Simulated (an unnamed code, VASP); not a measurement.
**LuH2: VASP beside the unnamed code**

```
Lu H
1.0
     0.00000    2.51650    2.51650
     2.51650    0.00000    2.51650
     2.51650    2.51650    0.00000
Lu H
1 2
Direct
  0.99041 0.99416 0.01584
  0.75380 0.73408 0.77011
  0.23361 0.26464 0.24850
```

Change from the starting cell: atoms moved at random, drawn with an rms of 0.05 Å.

Alike in both runs: task single point; functional PBEsol; k mesh 9 × 9 × 9; occupations fermi-dirac, width 0.05 eV; no spin polarisation.

|  | VASP | unnamed code |
| --- | --- | --- |
| version | VASP 6.6.1 | unnamed code |
| potentials or method | VASP PAW PBE potentials, release 64 (Lu, H), cutoff 520 eV | all-electron LAPW, scalar-relativistic |

|  | VASP | unnamed code | unnamed code less VASP |
| --- | --- | --- | --- |
| gap on the k mesh at the Fermi level (eV) | none | none | - |
| pressure (GPa) | -3.7 | -3.9 | -0.19 |
| traceless stress, the component that is largest in VASP (GPa) | 1.71 | 1.67 | -0.037 |
| rms of the force components (eV/Å) | 0.144 | 0.143 | -0.0013 |

VASP's potentials were made for PBE, not for PBEsol. Atom by atom the forces differ by 0.001 eV/Å (rms over components). A gap of «none» marks a metal or a gap that the smearing closes. The unnamed code ran all-electron here, and VASP with PAW potentials.

Neither program's run includes spin-orbit coupling.

Time and hardware:

|  | VASP | unnamed code |
| --- | --- | --- |
| wall time | not given | 54 s |
| run on | 1 core | 2 threads |
| processor | Intel Xeon 6975P-C (Granite Rapids) | Arm Neoverse V2 |
| launch command | `mpirun -np 1 vasp_std > vasp.out` | `dft run input.yaml --threads 2 --pin off --max-ram 8192MiB --backend cpu --events-out ev --progress --plain --runs-dir out` |

Each time is that of a single run on a shared host, so it is rough. A time includes anything else that the run computed. The unnamed code was a development build. These times show the scale of the cost.
